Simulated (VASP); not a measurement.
# Co in VASP: single point with PBEsol

Aim: the single point of Co with PBEsol.

Everything below comes from runs of VASP 6.6.1. Logs are shortened: lines on timing, memory, paths and dates and some standing lists are left out, and cuts for length are marked.

### 1 The cell of the first run

The cell holds a slab with vacuum, 6 atoms: a = 2.457 Å, b = 2.457 Å, c = 17.918 Å, α = 90.00°, β = 90.00°, γ = 60.00°.

### 2 Single point, PBEsol, collinear spin, ferromagnetic start

INCAR reads:

```
PREC = Accurate
ENCUT = 520
EDIFF = 1E-6
ISMEAR = 1
SIGMA = 0.1
LREAL = False
LASPH = True
NELM = 200
ALGO = Normal
ISIF = 2
LWAVE = False
LCHARG = False
ISPIN = 2
MAGMOM = 1.8 1.8 1.8 1.8 1.8 1.8
LORBIT = 11
LMAXMIX = 4
LDIPOL = True
IDIPOL = 3
DIPOL = 0.5 0.5 0.500
GGA = PS
NBANDS = 40
GGA_COMPAT = False
NELMDL = -8
```

KPOINTS reads:

```
regular mesh
0
Gamma
  15 15 1
```

POSCAR reads:

```
Co
1.0
    2.4566105540      0.0000000000      0.0000000000
    1.2283052770      2.1274871470      0.0000000000
    0.0000000000      0.0000000000     17.9178056010
Co
6
Direct
    0.6666666667      0.6666666667      0.2232416228
    0.0000000000      0.0000000000      0.3339449737
    0.6666666667      0.6666666667      0.4446483246
    0.0000000000      0.0000000000      0.5553516754
    0.6666666667      0.6666666667      0.6660550263
    0.0000000000      0.0000000000      0.7767583772
```

Potentials or basis: VASP PAW PBE potentials, release 64 (Co).

Run with:

```console
$ cat potpaw_PBE.64/Co/POTCAR > POTCAR
$ mpirun -np 1 vasp_std > vasp.out
```

OUTCAR:

```text
PREC = Accurate
   ENCUT = 520
   EDIFF = 1E-6
   ISMEAR = 1
   LREAL = False
   LASPH = True
   NELM = 200
   ISIF = 2
   ISPIN = 2
   LORBIT = 11
   GGA = PS
   NELMDL = -8

 ion  position               nearest neighbor table
   1  0.667  0.667  0.223-   2 2.44   2 2.44   2 2.44
   2  0.000  0.000  0.334-   1 2.44   3 2.44   1 2.44   3 2.44   1 2.44   3 2.44
   3  0.667  0.667  0.445-   4 2.44   4 2.44   4 2.44   2 2.44   2 2.44   2 2.44
   4  0.000  0.000  0.555-   3 2.44   3 2.44   3 2.44   5 2.44   5 2.44   5 2.44
   5  0.667  0.667  0.666-   6 2.44   4 2.44   6 2.44   4 2.44   6 2.44   4 2.44
   6  0.000  0.000  0.777-   5 2.44   5 2.44   5 2.44

  LATTYP: Found a hexagonal cell.
 ALAT       =     2.4566105540
 C/A-ratio  =     7.2937102593

  Lattice vectors:

 A1 = (  -1.2283052770,  -2.1274871470,   0.0000000000)
 A2 = (   2.4566105540,   0.0000000000,   0.0000000000)
 A3 = (   0.0000000000,   0.0000000000,  17.9178056010)

Analysis of symmetry for initial positions (statically):
=====================================================================
 Subroutine PRICEL returns:
 Original cell was already a primitive cell.

 Routine SETGRP: Setting up the symmetry group for a
 hexagonal supercell.

 Subroutine GETGRP returns: Found 12 space group operations
 (whereof  6 operations were pure point group operations)
 out of a pool of 24 trial point group operations.

The static configuration has the point symmetry C_3v.
 The point group associated with its full space group is D_3d.

Analysis of symmetry for dynamics (positions and initial velocities):
=====================================================================
 Subroutine PRICEL returns:
 Original cell was already a primitive cell.

 Routine SETGRP: Setting up the symmetry group for a
 hexagonal supercell.

 Subroutine GETGRP returns: Found 12 space group operations
 (whereof  6 operations were pure point group operations)
 out of a pool of 24 trial point group operations.

The dynamic configuration has the point symmetry C_3v.
 The point group associated with its full space group is D_3d.

Analysis of structural, dynamic, and magnetic symmetry:
=====================================================================
 Subroutine PRICEL returns:
 Original cell was already a primitive cell.

 Routine SETGRP: Setting up the symmetry group for a
 hexagonal supercell.
[... 154 lines left out ...]
 number of electron      53.9999940 magnetization       9.8252345

 dipolmoment           0.000000      0.000000     -0.000000 electrons x Angstroem

 Free energy of the ion-electron system (eV)
  ---------------------------------------------------
  ext. energy  EPLUGINS =         0.00000000
  ---------------------------------------------------
  free energy    TOTEN  =       -44.74826517 eV

  energy without entropy =      -44.74598953  energy(sigma->0) =      -44.74750662

 E-fermi :   5.5354     XC(G=0): -10.1934

 val. band max:        5.5293676810   @ k =  -0.4000   0.2667   0.0000
 cond. band min:       5.5461108406   @ k =   0.2000   0.0000   0.0000
 fundamental gap:      0.0167431597
 Fermi energy:         5.5354368134

 spin component 1

 k-point     1 :       0.0000    0.0000    0.0000
  band No.  band energies     occupation
      1      -3.4820      1.00000
      2      -2.7939      1.00000
      3      -1.7246      1.00000
      4      -0.6214      1.00000
      5       0.0101      1.00000
      6       0.1547      1.00000
[... 997 lines left out ...]
     38      13.1222      0.00000
     39      14.1043      0.00000

 [... further k-points ...]

 spin component 2

 k-point     1 :       0.0000    0.0000    0.0000
  band No.  band energies     occupation
      1      -3.4098      1.00000
      2      -2.7095      1.00000
      3      -1.6077      1.00000
      4      -0.3492      1.00000
      5       0.6425      1.00000
      6       1.0423      1.00000
[... 997 lines left out ...]
     38      13.8116      0.00000
     39      14.7891      0.00000

 [... further k-points ...]

 [bands above 39 left out]

------------------------ aborting loop because EDIFF is reached ----------------------------------------

 vacuum level on the upper side and lower side of the slab       (xc-potential included)        -1.326        -1.326

  FORCE on cell =-STRESS in cart. coord.  units (eV):
  Direction    XX          YY          ZZ          XY          YZ          ZX
  --------------------------------------------------------------------------------------
  -------------------------------------------------------------------------------------
  Total       -2.0752123     -2.0752123     -1.3171619      0.0000000     -0.0000000      0.0000000
  in kB      -35.5046343    -35.5046343    -22.5352128      0.0000000     -0.0000000      0.0000000
  external PRESSURE =     -31.1814938 kB  Pullay stress =       0.0000000 kB

 VOLUME and BASIS-vectors are now :
 -----------------------------------------------------------------------------
  energy-cutoff  :      520.00
  volume of cell :       93.65
      direct lattice vectors                 reciprocal lattice vectors
     2.456610554  0.000000000  0.000000000     0.407064929 -0.235019046  0.000000000
     1.228305277  2.127487147  0.000000000     0.000000000  0.470038092  0.000000000
     0.000000000  0.000000000 17.917805601     0.000000000  0.000000000  0.055810406

 POSITION                                       TOTAL-FORCE (eV/Angst)
 -----------------------------------------------------------------------------------
      2.45661      1.41832      4.00000         0.000000     -0.000000      0.376335
      0.00000      0.00000      5.98356        -0.000000      0.000000     -0.473174
      2.45661      1.41832      7.96712         0.000000      0.000000      0.238294
      0.00000      0.00000      9.95068        -0.000000     -0.000000     -0.238294
      2.45661      1.41832     11.93424         0.000000     -0.000000      0.473174
      0.00000      0.00000     13.91781        -0.000000      0.000000     -0.376335
 -----------------------------------------------------------------------------------
    total drift:                                0.000000      0.000000     -0.000000

  FREE ENERGIE OF THE ION-ELECTRON SYSTEM (eV)
  ---------------------------------------------------
  free  energy   TOTEN  =       -44.7482651658 eV

  energy  without entropy=      -44.7459895310  energy(sigma->0) =      -44.74750662

 vacuum level on the upper side and lower side of the slab         9.435         9.435

 total charge

# of ion       s       p       d       tot
------------------------------------------
    1        0.496   0.432   7.246   8.173
    2        0.506   0.564   7.290   8.359
    3        0.508   0.566   7.291   8.365
    4        0.508   0.566   7.291   8.365
    5        0.506   0.564   7.290   8.359
    6        0.496   0.432   7.246   8.173
--------------------------------------------------
tot          3.020   3.123  43.652  49.795

 magnetization (x)

# of ion       s       p       d       tot
------------------------------------------
    1       -0.011  -0.040   1.768   1.717
    2       -0.015  -0.052   1.699   1.632
    3       -0.014  -0.052   1.656   1.590
    4       -0.014  -0.052   1.656   1.590
    5       -0.015  -0.052   1.699   1.632
    6       -0.011  -0.040   1.768   1.717
--------------------------------------------------
tot         -0.081  -0.289  10.247   9.878
```

OSZICAR:

```text
N       E                     dE             d eps       ncg     rms          rms(c)
DAV:   1     0.406205935844E+03    0.40621E+03   -0.23878E+04  4320   0.169E+03
DAV:   2    -0.201320921415E+02   -0.42634E+03   -0.40155E+03  4320   0.343E+02
DAV:   3    -0.516673478196E+02   -0.31535E+02   -0.28957E+02  4584   0.132E+02
[... 20 lines left out ...]
DAV:  24    -0.447479557458E+02   -0.21609E-03   -0.34233E-04  4504   0.204E-01    0.107E-01
DAV:  25    -0.447481933029E+02   -0.23756E-03   -0.13810E-04  4744   0.179E-01    0.349E-02
DAV:  26    -0.447482473277E+02   -0.54025E-04   -0.68639E-05  5048   0.811E-02    0.351E-02
DAV:  27    -0.447482648622E+02   -0.17534E-04   -0.22225E-05  4496   0.620E-02    0.273E-02
DAV:  28    -0.447482651658E+02   -0.30360E-06   -0.42237E-06  3400   0.338E-02
   1 F= -.44748265E+02 E0= -.44747507E+02  d E =-.227563E-02  mag=     9.8234
```

stdout:

```text
POSCAR found type information on POSCAR Co
 POSCAR found :  1 types and       6 ions
 scaLAPACK will be used
 -----------------------------------------------------------------------------
|                                                                             |
|                                                                             |
|     You enforced a specific xc type in the INCAR file but a different       |
|     I HOPE YOU KNOW WHAT YOU ARE DOING!                                     |
|                                                                             |
 -----------------------------------------------------------------------------

 LDA part: xc-table for (Slater+PW92), standard interpolation
 POSCAR, INCAR and KPOINTS ok, starting setup
 FFT: planning ... GRIDC
 FFT: planning ... GRID_SOFT
 FFT: planning ... GRID
 WAVECAR not read
 entering main loop
```

Wall time 8.4 min (1 thread of Oxide Virtual Turin-like, shared host); peak memory 0.28 GiB.

What came out:

| Quantity | Value |
| --- | --- |
| Free energy | -44.7483 eV |
| Largest force | 0.473 eV/Å |
| Net moment | 9.83 μB per cell |
| Site moments | Co +1.72, +1.63, +1.59 (each value once) μB |
| Valence electrons inside the program's atomic spheres | Co 8.17, 8.36, 8.37 (each value once) |

Forces on the atoms (eV/Å):
```
Co   0.000  0.000  0.376
Co   0.000  0.000 -0.473
Co   0.000  0.000  0.238
Co   0.000  0.000 -0.238
Co   0.000  0.000  0.473
Co   0.000  0.000 -0.376
```

Levels at points of the mesh, in eV from the Fermi level:
Spin up:
| k point | band 30 | band 31 | band 32 | band 33 | band 34 | band 35 |
| --- | --- | --- | --- | --- | --- | --- |
| (0.00, 0.00, 0.00) | -0.99 | -0.99 | -0.86 | -0.86 | -0.77 | -0.77 |
Spin down:
| k point | band 18 | band 19 | band 20 | band 21 | band 22 | band 23 | band 24 | band 25 |
| --- | --- | --- | --- | --- | --- | --- | --- | --- |
| (0.00, 0.00, 0.00) | -0.89 | -0.89 | -0.74 | -0.74 | -0.68 | -0.68 | -0.15 | -0.05 |

Caveat: the PAW data sets were made with another functional, which shifts forces and pressure a little.
